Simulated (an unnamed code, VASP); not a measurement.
**BN in VASP and in the unnamed code**

```xyz
4
Lattice="2.5385 0.0000 0.0000 -1.2693 2.1984 0.0000 0.0000 0.0000 4.2657" Properties=species:S:1:pos:R:3 pbc="T T T"
B     0.0000    1.4656   -0.0012
B     1.2693    0.7328    2.1316
N     0.0000    1.4656    1.5966
N     1.2693    0.7328    3.7294
```

Change from the starting cell: strained cell.

Alike in both runs: functional PBEsol; k mesh 9 × 9 × 6; occupations gaussian, width 0.02 eV; no spin polarisation.

The unnamed code relaxed the structure, and its values are those at the end. VASP's run is a single point on that final structure, the one shown.

```csv
,VASP,unnamed code
version,VASP 6.6.1,unnamed code
potentials or method,"VASP PAW PBE potentials, release 64 (B, N)","scalar-relativistic, plane waves, PAW"
plane-wave cutoff (eV),600,420
valence electrons in the cell,16,16
```

The unnamed code gave:

| Property | Result |
| --- | --- |
| gap on the k mesh at the Fermi level (eV) | 4.93 |
| least direct gap on the mesh (eV) | 7.97 |
| pressure (GPa) | -4.9 |
| rms of the force components (eV/Å) | 0.000 |

Question: What did VASP give for the same quantities?

Answer: gap on the k mesh at the Fermi level (eV): 4.92; least direct gap on the mesh (eV): 7.97; pressure (GPa): -4.5; rms of the force components (eV/Å): 0.006.

VASP's potentials were made for PBE, not for PBEsol, and the unnamed code warns of the same on its side. The unnamed code's warnings: stress scf threshold loose.

Run times:

- unnamed code: 1 s of wall time on 4 threads of an Intel Xeon Platinum 8259CL (Skylake/Cascade Lake), started by `dft run input.yaml --threads 4 --pin off --max-ram 10240MiB --backend cpu --events-out ev --progress --plain --runs-dir out`.

Each time is that of a single run on a shared host, so it is rough. The unnamed code's time covers its whole relaxation, of 2 steps. The unnamed code was a development build. These times show the scale of the cost.
